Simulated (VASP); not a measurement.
Here is a VASP 6.6.1 calculation.

The input INCAR:

```
SYSTEM = SiO2
PREC = Accurate
ENCUT = 600
EDIFF = 1E-6
ISMEAR = 0
SIGMA = 0.01
LREAL = .False.
LASPH = .True.
NELM = 120
ALGO = Normal
ISIF = 2
LWAVE = .False.
LCHARG = .True.
GGA = RE
LELF = .True.
LVHAR = .True.
NBANDS = 25
GGA_COMPAT = .False.
```

KPOINTS

```
regular mesh
0
Gamma
  6 6 8
  0 0 0
```

File POSCAR:

```
SiO2
1.0
    4.1773000000      0.0000000000      0.0000000000
    0.0000000000      4.1773000000      0.0000000000
    0.0000000000      0.0000000000      2.6652000000
Si O
2 4
Direct
    0.0000000000      0.0000000000      0.0000000000
    0.5000000000      0.5000000000      0.5000000000
    0.3059000000      0.3059000000      0.0000000000
    0.1941000000      0.8059000000      0.5000000000
    0.6941000000      0.6941000000      0.0000000000
    0.8059000000      0.1941000000      0.5000000000
```

Potentials or basis: VASP PAW PBE potentials, release 64 (Si, O).

Run with:

```console
$ cat potpaw_PBE.64/Si/POTCAR potpaw_PBE.64/O/POTCAR > POTCAR
$ mpirun -np 1 vasp_std > vasp.out
```

Question: Estimate the largest force.

Answer: 0.125 eV/Å.

Question: Estimate the band gap on the k mesh.

Answer: 5.69 eV.

Question: What does it give for the pressure?

Answer: 14.6 GPa.

Stress tensor (GPa, compression positive):
```
14.03  0.00  0.00
 0.00 14.03  0.00
 0.00  0.00 15.88
```

Caveat: the cell stands under pressure; the PAW data sets were made with another functional, which shifts forces and pressure a little. As with any semilocal functional, this revPBE gap is likely too small.

The revPBE single point behind this (6 atoms in its input) took 56 s of wall time on one MPI rank of Intel Xeon 8481C. The host was shared with other jobs.
